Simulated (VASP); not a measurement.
Zr5MoSeS (an interface model), 8 atoms in the cell. The cell holds layers of an interface, 8 atoms: a = 3.237 Å, b = 3.237 Å, c = 30.432 Å, α = 90.00°, β = 90.00°, γ = 120.00°. 

| Quantity | Value |
| --- | --- |
| Program | VASP 6.6.1 |
| Task | single point |
| Functional | r2SCAN |
| Dispersion | rVV10 |
| Potentials or basis | VASP PAW PBE potentials, release 64 (Zr_sv, S, Mo_sv, Se) |
| Cutoff | 440 eV |
| k mesh | 10 × 10 × 1 |
| Occupations | methfessel-paxton, width 0.1 eV |
| Spin | no spin polarisation |
| Dipole correction | yes |
| Further INCAR settings | ALGO = Normal; EDIFF = 1e-06; NBANDS = 53 |

Potentials or basis: VASP PAW PBE potentials, release 64 (Zr_sv, S, Mo_sv, Se).

The run is started by

```sh
$ cat potpaw_PBE.64/Zr_sv/POTCAR potpaw_PBE.64/S/POTCAR potpaw_PBE.64/Mo_sv/POTCAR potpaw_PBE.64/Se/POTCAR > POTCAR
$ cp INCAR.step1 INCAR
$ mpirun -np 1 vasp_std > vasp.out
$ cp INCAR.step2 INCAR
$ mpirun -np 1 vasp_std > vasp.out
```

Hardware: 1 thread of Oxide Virtual Turin-like Processor, with other jobs on the host.

Estimate the wall time of this run.

Wall time 69 min on 1 thread of Oxide Virtual Turin-like Processor, with other jobs on the host, peak memory 0.88 GiB. Counts: k points 14.
